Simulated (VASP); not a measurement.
Input of a VASP 6.6.1 run:

File INCAR:

```
SYSTEM = Ga2S
PREC     = Accurate       ! precision mode
ENCUT    = 520            ! plane-wave cutoff, eV
EDIFF    = 1E-6           ! SCF threshold, eV
ISMEAR   = 0              ! smearing method
SIGMA    = 0.15           ! smearing width, eV
LREAL    = .False.        ! projectors in reciprocal space
LASPH    = .True.         ! aspherical terms in the spheres
NELM     = 80             ! most SCF steps
ALGO     = Normal         ! electronic algorithm
ISIF     = 2              ! what is computed and relaxed
LWAVE    = .False.        ! write WAVECAR
LCHARG   = .False.        ! write CHGCAR
GGA      = PE             ! functional
NBANDS   = 23             ! bands
```

Contents of KPOINTS:

```
regular mesh
0
Gamma
  4 4 3
  0 0 0
```

Contents of POSCAR:

```
Ga2S
1.0
    2.1572887648     -3.1444265141      0.0000000000
    2.1572887648      3.1444265141      0.0000000000
    0.0000000000      0.0000000000      4.6043535555
Ga S
2 1
Direct
    0.0000000000      0.5000000000      0.3528412100
    0.5000000000      0.0000000000      0.6471587900
    0.0000000000      0.0000000000      0.0000000000
```

Potentials or basis: VASP PAW PBE potentials, release 64 (Ga_d, S).

Command:

```console
$ cat potpaw_PBE.64/Ga_d/POTCAR potpaw_PBE.64/S/POTCAR > POTCAR
$ mpirun -np 1 vasp_std > vasp.out
```

Task: What does it give for the pressure?

Result: 0.4 GPa.

Task: Estimate the band gap on the k mesh.

Result: Zero (bands 16 and 17 overlap by 1.93 eV).

Forces in eV/Å, atoms in the order of the input:
```
Ga   0.000  0.000  0.039
Ga   0.000  0.000 -0.039
S    0.000  0.000  0.000
```

Caveat: the k points lie up to 0.45 Å⁻¹ apart, too coarse for converged energies and pressures of a metal.

The PBE single point behind this (3 atoms in its input) took 12 s of wall time on one MPI rank of AMD EPYC 9R45 (Zen 5). The host was shared with other jobs.
